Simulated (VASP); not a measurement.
# ZnO in VASP: single point with LDA

Aim: the single point of ZnO with LDA.

Everything below comes from runs of VASP 6.6.1. Logs are shortened: lines on timing, memory, paths and dates and some standing lists are left out, and cuts for length are marked.

## Step 1: The cell of the first run

The typed cell holds 16 atoms: a = 6.560 Å, b = 6.560 Å, c = 5.294 Å, α = 90.00°, β = 90.00°, γ = 120.00°.

## Step 2: Single point, LDA

Contents of INCAR:

```
SYSTEM = ZnO
ALGO = Normal
EDIFF = 1E-6
ENCUT = 600
GGA = CA
GGA_COMPAT = .FALSE.
ISIF = 2
ISMEAR = -1
LASPH = .TRUE.
LCHARG = .TRUE.
LELF = .TRUE.
LREAL = .FALSE.
LVHAR = .TRUE.
LWAVE = .FALSE.
NBANDS = 86
NELM = 120
PREC = Accurate
SIGMA = 0.01
```

Contents of KPOINTS:

```
Automatic mesh
0
Gamma
  1 1 2
  0.25 0.25 0.25
```

Contents of POSCAR:

```
ZnO
1.0
    6.5598299816      0.0000000000      0.0000000000
   -3.2799149908      5.6809794086      0.0000000000
    0.0000000000      0.0000000000      5.2940484800
Zn O
8 8
Direct
    0.3349492311      0.1650003090      0.4998021017
    0.3349492311      0.6650003090      0.4998021017
    0.8349492311      0.1650003090      0.4998021017
    0.8349492311      0.6650003090      0.4998021017
    0.1650003090      0.3349492311      0.9998021017
    0.1650003090      0.8349492311      0.9998021017
    0.6650003090      0.3349492311      0.9998021017
    0.6650003090      0.8349492311      0.9998021017
    0.3325440422      0.1675064177      0.8805078983
    0.1675064177      0.3325440422      0.3805078983
    0.3325440422      0.6675064177      0.8805078983
    0.1675064177      0.8325440422      0.3805078983
    0.8325440422      0.1675064177      0.8805078983
    0.6675064177      0.3325440422      0.3805078983
    0.8325440422      0.6675064177      0.8805078983
    0.6675064177      0.8325440422      0.3805078983
```

Potentials or basis: VASP PAW LDA potentials, release 64 (Zn, O).

On the command line:

```console
> cat potpaw_LDA.64/Zn/POTCAR potpaw_LDA.64/O/POTCAR > POTCAR
> mpirun -np 1 vasp_std > vasp.out
```

OUTCAR:

```text
SYSTEM = ZnO
   EDIFF = 1E-6
   ENCUT = 600
   GGA = CA
   ISIF = 2
   ISMEAR = -1
   LASPH = .TRUE.
   LREAL = .FALSE.
   NELM = 120
   PREC = Accurate

 ion  position               nearest neighbor table
   1  0.335  0.165  0.500-  12 1.99  14 1.99  10 2.01   9 2.02
   2  0.335  0.665  0.500-  10 1.99  16 1.99  12 2.01  11 2.02
   3  0.835  0.165  0.500-  16 1.99  10 1.99  14 2.01  13 2.02
   4  0.835  0.665  0.500-  14 1.99  12 1.99  16 2.01  15 2.02
   5  0.165  0.335  1.000-  13 1.99  11 1.99   9 2.01  10 2.02
   6  0.165  0.835  1.000-  15 1.99   9 1.99  11 2.01  12 2.02
[... 8 lines left out ...]
  15  0.833  0.668  0.881-   6 1.99   7 1.99   8 2.01   4 2.02
  16  0.668  0.833  0.381-   3 1.99   2 1.99   4 2.01   8 2.02

  LATTYP: Found a hexagonal cell.
 ALAT       =     6.5598299816
 C/A-ratio  =     0.8070405018

  Lattice vectors:

 A1 = (   6.5598299816,   0.0000000000,   0.0000000000)
 A2 = (  -3.2799149908,   5.6809794086,   0.0000000000)
 A3 = (   0.0000000000,   0.0000000000,   5.2940484800)

Analysis of symmetry for initial positions (statically):
=====================================================================
 Subroutine PRICEL returns following result:

  LATTYP: Found a hexagonal cell.
 ALAT       =     3.2799149908
 C/A-ratio  =     1.6140810036

  Lattice vectors:

 A1 = (   3.2799149908,   0.0000000000,   0.0000000000)
 A2 = (  -1.6399574954,   2.8404897043,   0.0000000000)
 A3 = (   0.0000000000,   0.0000000000,   5.2940484800)

   4 primitive cells build up your supercell.

 Routine SETGRP: Setting up the symmetry group for a
 hexagonal supercell.

 Subroutine GETGRP returns: Found  2 space group operations
 (whereof  1 operations were pure point group operations)
 out of a pool of 24 trial point group operations.

The static configuration has the point symmetry C_1 .
 The point group associated with its full space group is C_1h.

Analysis of symmetry for dynamics (positions and initial velocities):
=====================================================================
 Subroutine PRICEL returns following result:

  LATTYP: Found a hexagonal cell.
 ALAT       =     3.2799149908
 C/A-ratio  =     1.6140810036

  Lattice vectors:

 A1 = (   3.2799149908,   0.0000000000,   0.0000000000)
 A2 = (  -1.6399574954,   2.8404897043,   0.0000000000)
 A3 = (   0.0000000000,   0.0000000000,   5.2940484800)

   4 primitive cells build up your supercell.

 Routine SETGRP: Setting up the symmetry group for a
 hexagonal supercell.

 Subroutine GETGRP returns: Found  2 space group operations
 (whereof  1 operations were pure point group operations)
 out of a pool of 24 trial point group operations.

The dynamic configuration has the point symmetry C_1 .
 The point group associated with its full space group is C_1h.

 Subroutine INISYM returns: Found  2 space group operations
 (whereof  1 operations are pure point group operations),
 and found     4 'primitive' translations

----------------------------------------------------------------------------------------

                                     Primitive cell

  volume of cell :      49.3223

  direct lattice vectors                    reciprocal lattice vectors
     3.279914991  0.000000000  0.000000000     0.304885951  0.176025986  0.000000000
    -1.639957495  2.840489704  0.000000000     0.000000000  0.352051971  0.000000000
     0.000000000  0.000000000  5.294048480     0.000000000  0.000000000  0.188891357

  length of vectors
     3.279914991  3.279914991  5.294048480     0.352051971  0.352051971  0.188891357

  position of ions in fractional coordinates (direct lattice)
     0.669898462  0.330000618  0.499802102
     0.330000618  0.669898462  0.999802102
     0.665088084  0.335012835  0.880507898
     0.335012835  0.665088084  0.380507898

  ion indices of the primitive-cell ions
   primitive index   ion index
                 1           1
                 2           5
                 3           9
                 4          10

----------------------------------------------------------------------------------------

 KPOINTS: Automatic mesh

Automatic generation of k-mesh.
 Grid dimensions read from file:
 generate k-points for:    1    1    2

 Generating k-lattice:

  Cartesian coordinates                     Fractional coordinates (reciprocal lattice)
     0.152442975  0.088012993  0.000000000     1.000000000  0.000000000  0.000000000
     0.000000000  0.176025986  0.000000000     0.000000000  1.000000000  0.000000000
     0.000000000  0.000000000  0.094445678     0.000000000  0.000000000  0.500000000

  Length of vectors
     0.176025986  0.176025986  0.094445678

  Shift w.r.t. Gamma in fractional coordinates (k-lattice)
     0.250000000  0.250000000  0.250000000

 Subroutine IBZKPT returns following result:
 ===========================================

 Found      8 irreducible k-points:

 Following reciprocal coordinates:
            Coordinates               Weight
  0.250000  0.250000  0.125000      2.000000
 -0.250000  0.500000  0.125000      4.000000
  0.500000  0.250000  0.125000      4.000000
 -0.250000 -0.250000  0.125000      2.000000
  0.250000  0.250000 -0.375000      2.000000
 -0.250000  0.500000 -0.375000      4.000000
  0.500000  0.250000 -0.375000      4.000000
 -0.250000 -0.250000 -0.375000      2.000000
   k-points           NKPTS =      8   k-points in BZ     NKDIM =      8   number of bands    NBANDS=     86
   number of dos      NEDOS =    301   number of ions     NIONS =     16
   total plane-waves  NPLWV = 122472
   dimension x,y,z NGX =    54 NGY =   54 NGZ =   42
   dimension x,y,z NGXF=   108 NGYF=  108 NGZF=   84
   ions per type =               8   8
   NGX,Y,Z   is equivalent  to a cutoff of  13.69, 13.69, 13.19 a.u.
   NGXF,Y,Z  is equivalent  to a cutoff of  27.37, 27.37, 26.38 a.u.
 SYSTEM =  ZnO
   PREC   = accura    normal or accurate (medium, high low for compatibility)
   ISTART =      0    job   : 0-new  1-cont  2-samecut
   ICHARG =      2    charge: 1-file 2-atom 10-const
   ISPIN  =      1    spin polarized calculation?
   LNONCOLLINEAR =      F non collinear calculations
   LSORBIT =      F    spin-orbit coupling
   LASPH  =      T    aspherical Exc in radial PAW
   ENCUT  =  600.0 eV  44.10 Ry    6.64 a.u.  13.10 13.10 10.57*2*pi/ulx,y,z
   NELM   =    120;   NELMIN=  2; NELMDL= -5     # of ELM steps
   EDIFF  = 0.1E-05   stopping-criterion for ELM
   LREAL  =      F    real-space projection
   EDIFFG = 0.1E-04   stopping-criterion for IOM
   NSW    =      0    number of steps for IOM
   IBRION =     -1    ionic relax: 0-MD 1-quasi-New 2-CG
   NFREE  =      0    steps in history (QN), initial steepest desc. (CG)
   ISIF   =      2    stress and relaxation
   ISYM   =      2    0-nonsym 1-usesym 2-fastsym
   POTIM  = 0.5000    time-step for ionic-motion
   TEBEG  =    0.0;   TEEND  =   0.0 temperature during run
   PSTRESS=    0.0 pullay stress
   NELECT =     144.0000    total number of electrons
   NUPDOWN=      -1.0000    fix difference up-down
   EMIN   =  10.00;   EMAX   =-10.00  energy-range for DOS
   EFERMI =   0.00;   METHOD = LEGACY
   ISMEAR =    -1;   SIGMA  =   0.01  broadening in eV -4-tet -1-fermi 0-gaus
   EFERMI_NEDOS =   21; number of points for ismear=-14 and -15
   IALGO  =     38    algorithm
   IMIX   =      4    mixing-type and parameters
     AMIX     =   0.40;   BMIX     =  1.00
     AMIX_MAG =   1.60;   BMIX_MAG =  1.00
  volume/ion in A,a.u.               =      12.33        83.21
  Fermi-wavevector in a.u.,A,eV,Ry     =   1.473990  2.785436 29.560635  2.172645
  Thomas-Fermi vector in A             =   2.588816
   LORBIT       =      0    0 simple, 1 ext, 2 COOP (PROOUT), +10 PAW based schemes
   GGA     = CA    functional components
   LHFCALC =     F    Hartree Fock is set to
   AEXX    =    0.0000 exact exchange contribution
   IVDW    =     0    specifies the selected vdW correction
   LEPSILON=     F    determine dielectric tensor
   LRPA    =     F    only Hartree local field effects (RPA)
 non-spin polarized calculation
  energy-cutoff  :      600.00
  volume of cell :      197.29
 maximum number of plane-waves:      6600
 NGX is ok and might be reduce to    54
   NGX = 27   NGY = 27   NGZ = 21

 number of electron     144.0000026 magnetization

 Free energy of the ion-electron system (eV)
  ---------------------------------------------------
  ext. energy  EPLUGINS =         0.00000000
  ---------------------------------------------------
  free energy    TOTEN  =       -85.03911519 eV

  energy without entropy =      -85.03911519  energy(sigma->0) =      -85.03911519

 E-fermi :   0.3601     XC(G=0): -11.2829

 val. band max:        0.1221119109   @ k =   0.5000   0.2500   0.1250
 cond. band min:       3.4001150549   @ k =  -0.2500   0.5000   0.1250
 fundamental gap:      3.2780031440
 Fermi energy:         0.3601224662

 k-point     1 :       0.2500    0.2500    0.1250
  band No.  band energies     occupation
      1     -16.7610      2.00000
      2     -16.5328      2.00000
      3     -16.5328      2.00000
      4     -16.2359      2.00000
      5     -16.2299      2.00000
      6     -16.1582      2.00000
[... 76 lines left out ...]
     83       8.6458      0.00000
     84       8.6888      0.00000

 k-point     2 :      -0.2500    0.5000    0.1250
  band No.  band energies     occupation
      1     -16.7613      2.00000
      2     -16.5329      2.00000
      3     -16.5327      2.00000
      4     -16.2368      2.00000
      5     -16.2321      2.00000
      6     -16.1594      2.00000
[... 76 lines left out ...]
     83       8.6536      0.00000
     84       8.6778      0.00000

 k-point     3 :       0.5000    0.2500    0.1250
  band No.  band energies     occupation
      1     -16.7613      2.00000
      2     -16.5329      2.00000
      3     -16.5327      2.00000
      4     -16.2368      2.00000
      5     -16.2321      2.00000
      6     -16.1594      2.00000
[... 76 lines left out ...]
     83       8.6536      0.00000
     84       8.6779      0.00000

 k-point     4 :      -0.2500   -0.2500    0.1250
  band No.  band energies     occupation
      1     -16.7610      2.00000
      2     -16.5328      2.00000
      3     -16.5328      2.00000
      4     -16.2358      2.00000
      5     -16.2299      2.00000
      6     -16.1582      2.00000
[... 76 lines left out ...]
     83       8.6458      0.00000
     84       8.6889      0.00000

 k-point     5 :       0.2500    0.2500   -0.3750
  band No.  band energies     occupation
      1     -16.6093      2.00000
      2     -16.4207      2.00000
      3     -16.4207      2.00000
      4     -16.3915      2.00000
      5     -16.2652      2.00000
      6     -16.2652      2.00000
[... 76 lines left out ...]
     83       9.0959      0.00000
     84       9.0960      0.00000

 k-point     6 :      -0.2500    0.5000   -0.3750
  band No.  band energies     occupation
      1     -16.6097      2.00000
      2     -16.4210      2.00000
      3     -16.4203      2.00000
      4     -16.3923      2.00000
      5     -16.2660      2.00000
      6     -16.2644      2.00000
[... 76 lines left out ...]
     83       9.0897      0.00000
     84       9.1105      0.00000

 k-point     7 :       0.5000    0.2500   -0.3750
  band No.  band energies     occupation
      1     -16.6097      2.00000
      2     -16.4210      2.00000
      3     -16.4203      2.00000
      4     -16.3923      2.00000
      5     -16.2660      2.00000
      6     -16.2643      2.00000
[... 76 lines left out ...]
     83       9.0895      0.00000
     84       9.1108      0.00000

 k-point     8 :      -0.2500   -0.2500   -0.3750
  band No.  band energies     occupation
      1     -16.6093      2.00000
      2     -16.4207      2.00000
      3     -16.4207      2.00000
      4     -16.3916      2.00000
      5     -16.2651      2.00000
      6     -16.2651      2.00000
[... 76 lines left out ...]
     83       9.0958      0.00000
     84       9.0959      0.00000
 [bands above 84 left out]

------------------------ aborting loop because EDIFF is reached ----------------------------------------

  FORCE on cell =-STRESS in cart. coord.  units (eV):
  Direction    XX          YY          ZZ          XY          YZ          ZX
  --------------------------------------------------------------------------------------
  -------------------------------------------------------------------------------------
  Total      -14.5001788    -14.1961145    -12.6144545      0.2633274      0.0073637      0.0042515
  in kB     -117.7552357   -115.2859448   -102.4413619      2.1384686      0.0598004      0.0345260
  external PRESSURE =    -111.8275141 kB  Pullay stress =       0.0000000 kB

 VOLUME and BASIS-vectors are now :
 -----------------------------------------------------------------------------
  energy-cutoff  :      600.00
  volume of cell :      197.29
      direct lattice vectors                 reciprocal lattice vectors
     6.559829982  0.000000000  0.000000000     0.152442975  0.088012993  0.000000000
    -3.279914991  5.680979409  0.000000000     0.000000000  0.176025986  0.000000000
     0.000000000  0.000000000  5.294048480     0.000000000  0.000000000  0.188891357

 POSITION                                       TOTAL-FORCE (eV/Angst)
 -----------------------------------------------------------------------------------
      1.65602      0.93736      2.64598        -0.060156      0.037127      0.000236
      0.01607      3.77785      2.64598        -0.060156      0.037127      0.000236
      4.93594      0.93736      2.64598        -0.060156      0.037127      0.000236
      3.29598      3.77785      2.64598        -0.060156      0.037127      0.000236
     -0.01623      1.90284      5.29300         0.062231     -0.033533      0.000236
     -1.65619      4.74333      5.29300         0.062231     -0.033533      0.000236
[... 8 lines left out ...]
      3.27198      3.79209      4.66145        -0.026578      0.012949     -0.000236
      1.64805      4.72967      2.01443         0.024503     -0.016543     -0.000236
 -----------------------------------------------------------------------------------
    total drift:                                0.000013      0.000022      0.001530

  FREE ENERGIE OF THE ION-ELECTRON SYSTEM (eV)
  ---------------------------------------------------
  free  energy   TOTEN  =       -85.0391151888 eV

  energy  without entropy=      -85.0391151888  energy(sigma->0) =      -85.03911519
```

It took 6.4 min on 1 thread of Intel Xeon 8481C, shared host; peak memory 0.33 GiB.

Results:

```yaml
Free_energy: -85.0391 eV
Pressure: -11.2 GPa
Largest_force: 0.071 eV/Å
Band_gap_on_the_k_mesh: 3.28 eV
```

Forces in eV/Å, atoms in the order of the input:
```
Zn  -0.060  0.037  0.000
Zn  -0.060  0.037  0.000
Zn  -0.060  0.037  0.000
Zn  -0.060  0.037  0.000
Zn   0.062 -0.034  0.000
Zn   0.062 -0.034  0.000
Zn   0.062 -0.034  0.000
Zn   0.062 -0.034  0.000
O   -0.027  0.013  0.000
O    0.025 -0.017  0.000
O   -0.027  0.013  0.000
O    0.025 -0.017  0.000
O   -0.027  0.013  0.000
O    0.025 -0.017  0.000
O   -0.027  0.013  0.000
O    0.025 -0.017  0.000
```

Caveat: the k points lie up to 0.55 Å⁻¹ apart; a shifted mesh leaves out Γ, where band edges can lie.
